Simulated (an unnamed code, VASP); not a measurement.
## One calculation of BaTiO3, two programs

```xyz
5
Lattice="4.0643 0.0000 0.0000 0.0000 4.0643 0.0000 0.0000 0.0000 4.2804" Properties=species:S:1:pos:R:3 pbc="T T T"
Ba    0.0000    0.0000   -0.0447
Ti    2.0321    2.0321    2.0215
O     2.0321    2.0321    0.1734
O     2.0321    0.0000    2.2272
O     0.0000    2.0321    2.2272
```

Alike in both runs: task single point; functional PBE; k mesh 6 × 6 × 6; no spin polarisation.

|  | VASP | unnamed code |
| --- | --- | --- |
| version | VASP 6.6.1 | unnamed code |
| potentials or method | VASP PAW PBE potentials, release 64 (Ba_sv, Ti_sv, O_h) | plane waves, PAW |
| plane-wave cutoff (eV) | 1340 | 420 |
| occupations | gaussian, width 0.01 eV | fixed |
| valence electrons in the cell | 40 | 40 |

VASP gave:

| Quantity | Value |
| --- | --- |
| gap on the k mesh at the Fermi level (eV) | 1.67 |
| pressure (GPa) | -6.8 |
| traceless stress, the component that is largest in VASP (GPa) | 0.15 |
| rms of the force components (eV/Å) | 0.218 |

Problem. Estimate the unnamed code's values.

Solution. gap on the k mesh at the Fermi level (eV): 1.71; pressure (GPa): -7.9; traceless stress, the component that is largest in VASP (GPa): 0.18; rms of the force components (eV/Å): 0.233.

Atom by atom the forces differ by 0.020 eV/Å (rms over components).

Spin-orbit coupling is off throughout.

How long it took:

|  | VASP | unnamed code |
| --- | --- | --- |
| wall time | not given | 4 s |
| run on | 1 core | 2 threads |
| processor | AMD EPYC 7R43 (Zen 3) | Arm Neoverse V1 |
| launch command | `mpirun -np 1 vasp_std > vasp.out` | `dft run input.yaml --threads 2 --pin off --max-ram 3686MiB --backend cpu --events-out ev --progress --plain --runs-dir out` |

Each time is that of a single run on a host shared with other jobs, which can slow it. A time includes anything else that the run computed. The unnamed code was a development build.
